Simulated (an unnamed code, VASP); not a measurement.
Li in VASP and in the unnamed code

The input INCAR:

```
SYSTEM = Li
  PREC = Accurate
  ENCUT = 520
  EDIFF = 1E-8
  ISMEAR = -1
  SIGMA = 0.08
  LREAL = .FALSE.
  LASPH = .TRUE.
  NELM = 100
  ALGO = Normal
  ISIF = 2
  LWAVE = .FALSE.
  LCHARG = .FALSE.
  GGA = PE
  LEFG = .TRUE.
  NBANDS = 10
```

File KPOINTS:

```
regular mesh
0
G
  15 15 8
  0 0 0
```

The input POSCAR:

```
Li
1.0
    3.1110021516     -0.0466650323     -0.0466650323
   -1.5959141792      2.7175394106     -0.0170805873
   -0.0763950000     -0.0763950000      5.0930000000
Li
2
Direct
    0.3333333333      0.6666666667      0.2500000000
    0.6666666667      0.3333333333      0.7500000000
```

Input for the unnamed code:

```yaml
crystal:
  lattice:
    - [3.1110021516, -0.0466650323, -0.0466650323]
    - [-1.5959141792, 2.7175394106, -0.0170805873]
    - [-0.076395, -0.076395, 5.093]
  atoms:
    - { symbol: Li, position: [0.3333333333, 0.6666666667, 0.25] }
    - { symbol: Li, position: [0.6666666667, 0.3333333333, 0.75] }
kpoints:
  mp_grid: { grid: [15, 15, 8] }
scf:
  occupations: { method: fermi_dirac, width: 0.08 }
hamiltonian:
  xc: pbe
  pseudopotentials: { kind: paw }
output:
  forces: true
  stress: true
  eigenvalues: true
  efg: { contact_densities: true }
```

Change from the starting cell: equal xy, yz and zx shear strains of -3 %, PAW files.

Alike in both runs: task electric field gradients; functional PBE; k mesh 15 × 15 × 8; occupations fermi-dirac, width 0.08 eV; no spin polarisation.

|  | VASP | unnamed code |
| --- | --- | --- |
| version | VASP 6.6.1 | unnamed code |
| potentials or method | VASP PAW PBE potentials, release 64 (Li_sv) | PAW with the unnamed code's default frozen-core files, scalar-relativistic |
| plane-wave cutoff (eV) | 520 | 420 |
| valence electrons in the cell | 6 | 6 |

|  | VASP | unnamed code | unnamed code less VASP |
| --- | --- | --- | --- |
| rms of the force components (eV/Å) | 0.008 | 0.008 | 0.0000 |

Atom by atom the forces differ by 0.000 eV/Å (rms over components). With one functional, cell and mesh, what is left measures potentials, basis and numerics.

Noted on VASP's run: the cutoff is under 1.25 times that of the potentials, so the pressure is a little rough.

Run times:

- unnamed code: 13 s of wall time on 1 thread of an Intel Xeon Platinum 8375C (Ice Lake), started by `dft run input.yaml --threads 1 --pin off --max-ram 3072MiB --backend cpu --events-out ev --progress --plain --runs-dir out`.

Each time is that of a single run on a host shared with other jobs, which can slow it. A run may also have computed things that aren't shown. The unnamed code was a development build.
